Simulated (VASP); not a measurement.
# Hf12H (a cell with a defect) in VASP: single point with PBE

Aim: the single point of Hf12H (a cell with a defect) with PBE.

Everything below comes from runs of VASP 6.6.1. Logs are shortened: lines on timing, memory, paths and dates and some standing lists are left out, and cuts for length are marked.

**1. The cell of the first run**

The cell holds a defect, 13 atoms: a = 6.400 Å, b = 9.600 Å, c = 5.062 Å, α = 90.00°, β = 90.00°, γ = 120.00°.

**2. Single point, PBE**

INCAR reads:

```
  PREC = Accurate
  ENCUT = 520
  EDIFF = 1E-6
  ISMEAR = -1
  SIGMA = 0.1
  LREAL = False
  LASPH = True
  NELM = 100
  ALGO = Normal
  ISIF = 2
  LWAVE = False
  LCHARG = True
  GGA = PE
  LELF = True
  LVHAR = True
  NBANDS = 72
```

KPOINTS reads:

```
Automatic mesh
0
Gamma
  3 2 3
```

POSCAR reads:

```
Hf12H
1.0
    6.4000000000      0.0000000000      0.0000000000
   -4.8000000000      8.3138440000      0.0000000000
    0.0000000000      0.0000000000      5.0624000000
Hf H
12 1
Direct
    0.0166474056      0.0165507075     -0.0122471555
    0.1978438375      0.2124167834      0.5386575537
    0.0512667016      0.3625639355      0.0011654551
    0.1613311268      0.5685456691      0.5640802781
   -0.0333484890      0.6693895146      0.0150323957
    0.1793975637      0.8896967516      0.4703697851
    0.5132406442      0.0037166923     -0.0470132743
    0.7000183622      0.2182744829      0.5046223135
    0.5320158059      0.3360419079      0.0054717130
    0.6364588042      0.5387159057      0.5194769279
    0.4815558953      0.6508661938      0.0096001896
    0.6993412833      0.8759967110      0.4775600506
    0.8418995467      0.7979702289      0.7777141277
```

Potentials or basis: VASP PAW PBE potentials, release 64 (Hf_pv, H).

Run with:

```sh
$ cat potpaw_PBE.64/Hf_pv/POTCAR potpaw_PBE.64/H/POTCAR > POTCAR
$ mpirun -np 1 vasp_std > vasp.out
```

OUTCAR:

```text
PREC = Accurate
   ENCUT = 520
   EDIFF = 1E-6
   ISMEAR = -1
   LREAL = False
   LASPH = True
   NELM = 100
   ISIF = 2
   GGA = PE

 ion  position               nearest neighbor table
   1  0.017  0.017  0.988-  13 2.11   2 2.81  12 3.06   6 3.13  12 3.14   7 3.17   5 3.19   9 3.19
                             3 3.22   2 3.24   7 3.25   6 3.27  11 3.47
   2  0.198  0.212  0.539-   1 2.81  10 2.98   9 3.00   6 3.06   3 3.13   8 3.19   8 3.22  12 3.23
                             1 3.24   9 3.28   3 3.42   4 3.54
   3  0.051  0.363  0.001-  11 2.76   4 2.81   2 3.13   8 3.19   9 3.20   9 3.21   1 3.22   8 3.22
                             5 3.25   4 3.34   2 3.42   7 3.45
   4  0.161  0.569  0.564-   3 2.81  11 2.88   5 2.98   6 3.06   8 3.19  10 3.20  10 3.23  12 3.26
                            11 3.33   3 3.34   5 3.38   2 3.54
   5  0.967  0.669  0.015-  13 2.14   6 2.96   4 2.98   9 3.01  11 3.02  10 3.11  10 3.15   1 3.19
                             3 3.25   6 3.32   7 3.38   4 3.38  11 3.39
   6  0.179  0.890  0.470-   5 2.96  12 3.01   2 3.06   4 3.06   7 3.06   1 3.13   7 3.21   8 3.25
                             1 3.27   5 3.32  12 3.40  10 3.43
   7  0.513  0.004  0.953-   8 2.89   6 3.06   9 3.14   1 3.17  12 3.19   6 3.21   1 3.25  11 3.30
                             8 3.32   5 3.38  12 3.38   3 3.45
   8  0.700  0.218  0.505-   7 2.89   9 3.17   9 3.17   3 3.19   2 3.19   4 3.19   3 3.22   2 3.22
                             6 3.25  12 3.29  10 3.30   7 3.32
   9  0.532  0.336  0.005-  10 3.00   2 3.00   5 3.01  10 3.11   7 3.14   8 3.17   8 3.17   1 3.19
                            11 3.20   3 3.20   3 3.21   2 3.28
  10  0.636  0.539  0.519-   2 2.98   9 3.00  11 3.06  12 3.06   5 3.11   9 3.11  11 3.14   5 3.15
                             4 3.20   4 3.23   8 3.30   6 3.43
  11  0.482  0.651  0.010-  13 2.33   3 2.76   4 2.88   5 3.02  12 3.04  10 3.06  10 3.14   9 3.20
                            12 3.29   7 3.30   4 3.33   5 3.39   1 3.47
  12  0.699  0.876  0.478-  13 2.09   6 3.01  11 3.04   1 3.06  10 3.06   1 3.14   7 3.19   2 3.23
                             4 3.26   8 3.29  11 3.29   7 3.38   6 3.40
  13  0.842  0.798  0.778-  12 2.09   1 2.11   5 2.14  11 2.33

  LATTYP: Found a simple monoclinic cell.
 ALAT       =     6.4000000000
 B/A-ratio  =     0.7910000000
 C/A-ratio  =     1.3228756745
 COS(beta)  =    -0.1889822338

  Lattice vectors:

 A1 = (   6.4000000000,   0.0000000000,   0.0000000000)
 A2 = (   0.0000000000,   0.0000000000,   5.0624000000)
 A3 = (  -1.6000000000,  -8.3138440000,   0.0000000000)

Analysis of symmetry for initial positions (statically):
=====================================================================
 Subroutine PRICEL returns:
 Original cell was already a primitive cell.

 Routine SETGRP: Setting up the symmetry group for a
 simple monoclinic supercell.

 Subroutine GETGRP returns: Found  1 space group operations
 (whereof  1 operations were pure point group operations)
 out of a pool of  4 trial point group operations.

The static configuration has the point symmetry C_1 .

Analysis of symmetry for dynamics (positions and initial velocities):
=====================================================================
 Subroutine PRICEL returns:
 Original cell was already a primitive cell.

 Routine SETGRP: Setting up the symmetry group for a
 simple monoclinic supercell.

 Subroutine GETGRP returns: Found  1 space group operations
 (whereof  1 operations were pure point group operations)
 out of a pool of  4 trial point group operations.

The dynamic configuration has the point symmetry C_1 .

 Subroutine INISYM returns: Found  1 space group operations
 (whereof  1 operations are pure point group operations),
 and found     1 'primitive' translations

----------------------------------------------------------------------------------------

                                     Primitive cell

  volume of cell :     269.3632

  direct lattice vectors                    reciprocal lattice vectors
     6.400000000  0.000000000  0.000000000     0.156250000  0.090210978  0.000000000
    -4.800000000  8.313844000  0.000000000     0.000000000  0.120281304  0.000000000
     0.000000000  0.000000000  5.062400000     0.000000000  0.000000000  0.197534766

  length of vectors
     6.400000000  9.600000107  5.062400000     0.180421958  0.120281304  0.197534766

  position of ions in fractional coordinates (direct lattice)
     0.016647406  0.016550708  0.987752845
     0.197843838  0.212416783  0.538657554
     0.051266702  0.362563935  0.001165455
     0.161331127  0.568545669  0.564080278
     0.966651511  0.669389515  0.015032396
     0.179397564  0.889696752  0.470369785
     0.513240644  0.003716692  0.952986726
     0.700018362  0.218274483  0.504622314
     0.532015806  0.336041908  0.005471713
     0.636458804  0.538715906  0.519476928
     0.481555895  0.650866194  0.009600190
     0.699341283  0.875996711  0.477560051
     0.841899547  0.797970229  0.777714128
[... 36 lines left out ...]
     0.000000000  0.000000000  0.000000000

 -----------------------------------------------------------------------------
|                                                                             |
|           W    W    AA    RRRRR   N    N  II  N    N   GGGG   !!!           |
|           W    W   A  A   R    R  NN   N  II  NN   N  G    G  !!!           |
|           W    W  A    A  R    R  N N  N  II  N N  N  G       !!!           |
|           W WW W  AAAAAA  RRRRR   N  N N  II  N  N N  G  GGG   !            |
|           WW  WW  A    A  R   R   N   NN  II  N   NN  G    G                |
|           W    W  A    A  R    R  N    N  II  N    N   GGGG   !!!           |
|                                                                             |
|     Your reciprocal lattice and k-lattice belong to different lattice       |
|     classes:                                                                |
|                                                                             |
|        The reciprocal lattice is simple monoclinic,                         |
|        whereas your k-lattice is hexagonal.                                 |
|                                                                             |
|     Results are often still useful ...                                      |
|                                                                             |
 -----------------------------------------------------------------------------

 Subroutine IBZKPT returns following result:
 ===========================================

 Found     10 irreducible k-points:

 Following reciprocal coordinates:
            Coordinates               Weight
  0.000000  0.000000  0.000000      1.000000
  0.333333  0.000000  0.000000      2.000000
  0.000000  0.500000  0.000000      1.000000
  0.333333  0.500000  0.000000      2.000000
  0.000000  0.000000  0.333333      2.000000
  0.333333  0.000000  0.333333      2.000000
 -0.333333 -0.000000  0.333333      2.000000
  0.000000  0.500000  0.333333      2.000000
  0.333333  0.500000  0.333333      2.000000
 -0.333333  0.500000  0.333333      2.000000
   k-points           NKPTS =     10   k-points in BZ     NKDIM =     10   number of bands    NBANDS=     72
   number of dos      NEDOS =    301   number of ions     NIONS =     13
   total plane-waves  NPLWV = 138240
   dimension x,y,z NGX =    48 NGY =   72 NGZ =   40
   dimension x,y,z NGXF=    96 NGYF=  144 NGZF=   80
   ions per type =              12   1
   NGX,Y,Z   is equivalent  to a cutoff of  12.47, 12.47, 13.14 a.u.
   NGXF,Y,Z  is equivalent  to a cutoff of  24.94, 24.94, 26.27 a.u.
 SYSTEM =  unknown system
   PREC   = accura    normal or accurate (medium, high low for compatibility)
   ISTART =      0    job   : 0-new  1-cont  2-samecut
   ICHARG =      2    charge: 1-file 2-atom 10-const
   ISPIN  =      1    spin polarized calculation?
   LNONCOLLINEAR =      F non collinear calculations
   LSORBIT =      F    spin-orbit coupling
   LASPH  =      T    aspherical Exc in radial PAW
   ENCUT  =  520.0 eV  38.22 Ry    6.18 a.u.  11.90 17.85  9.41*2*pi/ulx,y,z
   NELM   =    100;   NELMIN=  2; NELMDL= -5     # of ELM steps
   EDIFF  = 0.1E-05   stopping-criterion for ELM
   LREAL  =      F    real-space projection
   EDIFFG = 0.1E-04   stopping-criterion for IOM
   NSW    =      0    number of steps for IOM
   IBRION =     -1    ionic relax: 0-MD 1-quasi-New 2-CG
   NFREE  =      0    steps in history (QN), initial steepest desc. (CG)
   ISIF   =      2    stress and relaxation
   ISYM   =      2    0-nonsym 1-usesym 2-fastsym
   POTIM  = 0.5000    time-step for ionic-motion
   TEBEG  =    0.0;   TEEND  =   0.0 temperature during run
   PSTRESS=    0.0 pullay stress
   NELECT =     121.0000    total number of electrons
   NUPDOWN=      -1.0000    fix difference up-down
   EMIN   =  10.00;   EMAX   =-10.00  energy-range for DOS
   EFERMI =   0.00;   METHOD = LEGACY
   ISMEAR =    -1;   SIGMA  =   0.10  broadening in eV -4-tet -1-fermi 0-gaus
   EFERMI_NEDOS =   21; number of points for ismear=-14 and -15
   IALGO  =     38    algorithm
   IMIX   =      4    mixing-type and parameters
     AMIX     =   0.40;   BMIX     =  1.00
     AMIX_MAG =   1.60;   BMIX_MAG =  1.00
  volume/ion in A,a.u.               =      20.72       139.83
  Fermi-wavevector in a.u.,A,eV,Ry     =   1.253787  2.369314 21.388120  1.571982
  Thomas-Fermi vector in A             =   2.387623
   LORBIT       =      0    0 simple, 1 ext, 2 COOP (PROOUT), +10 PAW based schemes
   GGA     = PE    functional components
   LHFCALC =     F    Hartree Fock is set to
   AEXX    =    0.0000 exact exchange contribution
   IVDW    =     0    specifies the selected vdW correction
   LEPSILON=     F    determine dielectric tensor
   LRPA    =     F    only Hartree local field effects (RPA)
 non-spin polarized calculation
  energy-cutoff  :      520.00
  volume of cell :      269.36
 maximum number of plane-waves:      7282
   NGX = 23   NGY = 35   NGZ = 19

 number of electron     120.9999999 magnetization

 Free energy of the ion-electron system (eV)
  ---------------------------------------------------
  ext. energy  EPLUGINS =         0.00000000
  ---------------------------------------------------
  free energy    TOTEN  =      -121.49378335 eV

  energy without entropy =     -121.00112800  energy(sigma->0) =     -121.24745567

 E-fermi :   4.8343     XC(G=0): -11.2952

 val. band max:        4.8258324973   @ k =   0.0000   0.5000   0.3333
 cond. band min:       4.8532078174   @ k =   0.3333   0.5000   0.3333
 fundamental gap:      0.0273753201
 Fermi energy:         4.8343103318

 k-point     1 :       0.0000    0.0000    0.0000
  band No.  band energies     occupation
      1     -26.1840      2.00000
      2     -26.0773      2.00000
      3     -26.0031      2.00000
      4     -25.9764      2.00000
      5     -25.9558      2.00000
      6     -25.9293      2.00000
[... 739 lines left out ...]
     71       5.8771      0.00006
     72       6.1168      0.00001

------------------------ aborting loop because EDIFF is reached ----------------------------------------

  FORCE on cell =-STRESS in cart. coord.  units (eV):
  Direction    XX          YY          ZZ          XY          YZ          ZX
  --------------------------------------------------------------------------------------
  -------------------------------------------------------------------------------------
  Total       -0.0849039      7.4603628      3.9115088      2.8427278     -1.4469031      0.5468081
  in kB       -0.5050099     44.3743729     23.2657251     16.9085963     -8.6062056      3.2524242
  external PRESSURE =      22.3783627 kB  Pullay stress =       0.0000000 kB

 VOLUME and BASIS-vectors are now :
 -----------------------------------------------------------------------------
  energy-cutoff  :      520.00
  volume of cell :      269.36
      direct lattice vectors                 reciprocal lattice vectors
     6.400000000  0.000000000  0.000000000     0.156250000  0.090210978  0.000000000
    -4.800000000  8.313844000  0.000000000     0.000000000  0.120281304  0.000000000
     0.000000000  0.000000000  5.062400000     0.000000000  0.000000000  0.197534766

 POSITION                                       TOTAL-FORCE (eV/Angst)
 -----------------------------------------------------------------------------------
      0.02710      0.13760      5.00040         0.066669     -0.096848      0.702379
      0.24660      1.76600      2.72690        -0.594608      0.528797     -1.225307
     -1.41220      3.01430      0.00590        -0.561055     -2.041340      1.063188
     -1.69650      4.72680      2.85560        -0.115675      0.066564     -2.055401
      2.97350      5.56520      0.07610         0.608937      0.426903      0.291847
     -3.12240      7.39680      2.38120         0.681273      0.315316      0.263887
      3.26690      0.03090      4.82440         0.119806     -0.592498      0.696373
      3.43240      1.81470      2.55460         0.108533      0.302787     -0.481956
      1.79190      2.79380      0.02770         0.099320     -0.372855      0.379501
      1.48750      4.47880      2.62980         0.366270     -0.115908     -0.246327
     -0.04220      5.41120      0.04860         0.008318      1.586497      0.603734
      0.27100      7.28290      2.41760        -0.938347      0.251990      0.144709
      1.55790      6.63420      3.93710         0.150559     -0.259404     -0.136627
 -----------------------------------------------------------------------------------
    total drift:                               -0.000072     -0.000321     -0.000169

  FREE ENERGIE OF THE ION-ELECTRON SYSTEM (eV)
  ---------------------------------------------------
  free  energy   TOTEN  =      -121.4937833507 eV

  energy  without entropy=     -121.0011279971  energy(sigma->0) =     -121.24745567
```

Run time: 6.3 min. Hardware: 1 thread of Intel Xeon Platinum 8259CL at 2.50GHz (Skylake/Cascade Lake), shared host; peak memory 0.42 GiB.

What came out:

| Item | Value |
| --- | --- |
| Free energy | -121.4938 eV |
| Pressure | 2.2 GPa |
| Largest force | 2.369 eV/Å |
| Band gap on the k mesh | zero (an odd number of electrons rules out a gap without spin polarisation) |

Forces in eV/Å, atoms in the order of the input:
```
Hf   0.067 -0.097  0.702
Hf  -0.595  0.529 -1.225
Hf  -0.561 -2.041  1.063
Hf  -0.116  0.067 -2.055
Hf   0.609  0.427  0.292
Hf   0.681  0.315  0.264
Hf   0.120 -0.592  0.696
Hf   0.109  0.303 -0.482
Hf   0.099 -0.373  0.380
Hf   0.366 -0.116 -0.246
Hf   0.008  1.586  0.604
Hf  -0.938  0.252  0.145
H    0.151 -0.259 -0.137
```

Caveat: the k points lie up to 0.41 Å⁻¹ apart, too coarse for converged energies and pressures of a metal; the atoms stand as in a frame of molecular dynamics; spin-orbit coupling is left out, which moves the levels of the heavy elements.

The gap in the log of VASP goes by the Fermi energy; the results here count the filled bands.